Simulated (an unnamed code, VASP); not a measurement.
Two plane-wave programs on TaSi2

INCAR

```
PREC     = Accurate       # precision mode
ENCUT    = 520            # plane-wave cutoff, eV
EDIFF    = 1E-7           # SCF threshold, eV
ISMEAR   = 0              # smearing method
SIGMA    = 0.15           # smearing width, eV
LREAL    = False          # projectors in reciprocal space
LASPH    = True           # aspherical terms in the spheres
NELM     = 60             # most SCF steps
ALGO     = Normal         # electronic algorithm
ISIF     = 2              # what is computed and relaxed
LWAVE    = False          # write WAVECAR
LCHARG   = False          # write CHGCAR
GGA      = PS             # functional
NBANDS   = 38             # bands
```

KPOINTS

```
Automatic mesh
0
Gamma
  12 12 6
```

File POSCAR:

```
TaSi2
1.0
    4.6418380436      0.0000000000      0.0000000000
   -2.3209190218      4.0199496660      0.0000000000
    0.0000000000      0.0000000000      6.8835733572
Ta Si
3 6
Direct
    0.5000000000      0.0000000000      0.5000000000
    0.5000000000      0.5000000000      0.8333333333
    0.0000000000      0.5000000000      0.1666666667
    0.1592675430      0.3185350860      0.5000000000
    0.8407324570      0.1592675430      0.8333333333
    0.6814649140      0.8407324570      0.1666666667
    0.8407324570      0.6814649140      0.5000000000
    0.1592675430      0.8407324570      0.8333333333
    0.3185350860      0.1592675430      0.1666666667
```

Input for the unnamed code:

```yaml
crystal:
  lattice:
    - [4.6418380436, 0.0, 0.0]
    - [-2.3209190218, 4.019949666, 0.0]
    - [0.0, 0.0, 6.8835733572]
  atoms:
    - { symbol: Ta, position: [0.5, 0.0, 0.5] }
    - { symbol: Ta, position: [0.5, 0.5, 0.8333333333] }
    - { symbol: Ta, position: [0.0, 0.5, 0.1666666667] }
    - { symbol: Si, position: [0.159267543, 0.318535086, 0.5] }
    - { symbol: Si, position: [0.840732457, 0.159267543, 0.8333333333] }
    - { symbol: Si, position: [0.681464914, 0.840732457, 0.1666666667] }
    - { symbol: Si, position: [0.840732457, 0.681464914, 0.5] }
    - { symbol: Si, position: [0.159267543, 0.840732457, 0.8333333333] }
    - { symbol: Si, position: [0.318535086, 0.159267543, 0.1666666667] }
basis:
  ecutwfc: 420
kpoints:
  mp_grid: { grid: [12, 12, 6] }
hamiltonian:
  xc: pbesol
scf:
  occupations: { method: gaussian, width: 0.15 }
output:
  forces: true
  stress: true
  eigenvalues: true
```

Change from the starting cell: strain -0.025 along x and y, +0.050 along z, atoms carried along.

Alike in both runs: task single point; functional PBEsol; k mesh 12 × 12 × 6; occupations gaussian, width 0.15 eV; no spin polarisation.

|  | VASP | unnamed code |
| --- | --- | --- |
| version | VASP 6.6.1 | unnamed code |
| potentials or method | VASP PAW PBE potentials, release 64 (Ta_pv, Si) | scalar-relativistic, plane waves, PAW |
| plane-wave cutoff (eV) | 520 | 420 |
| valence electrons in the cell | 57 | 63 |

```csv
,VASP,unnamed code,unnamed code less VASP
gap on the k mesh at the Fermi level (eV),none,none,-
pressure (GPa),0.4,0.1,-0.32
"traceless stress, the component that is largest in VASP (GPa)",-15.11,-15.12,-0.004
rms of the force components (eV/Å),0.120,0.120,-0.0005
```

VASP's potentials were made for PBE, not for PBEsol. Atom by atom the forces differ by 0.001 eV/Å (rms over components). A gap of «none» marks a metal or a gap that the smearing closes. The functional is the same, so the differences come from potentials, cutoffs and numerics. VASP's potentials hold 57 valence electrons a cell and the unnamed code's 63, so a difference there can come from the potentials and not from the codes.

Neither program's run includes spin-orbit coupling.

Time and hardware:

- unnamed code: 7.9 s of wall time on 2 threads of an Intel Xeon 6975P-C (Granite Rapids), started by `dft run input.yaml --threads 2 --pin off --max-ram 5120MiB --backend cpu --events-out ev --progress --plain --runs-dir out`.

Each time is that of a single run on a shared host, so it is rough. A run may also have computed things that aren't shown. The unnamed code was a development build. These times show the scale of the cost.
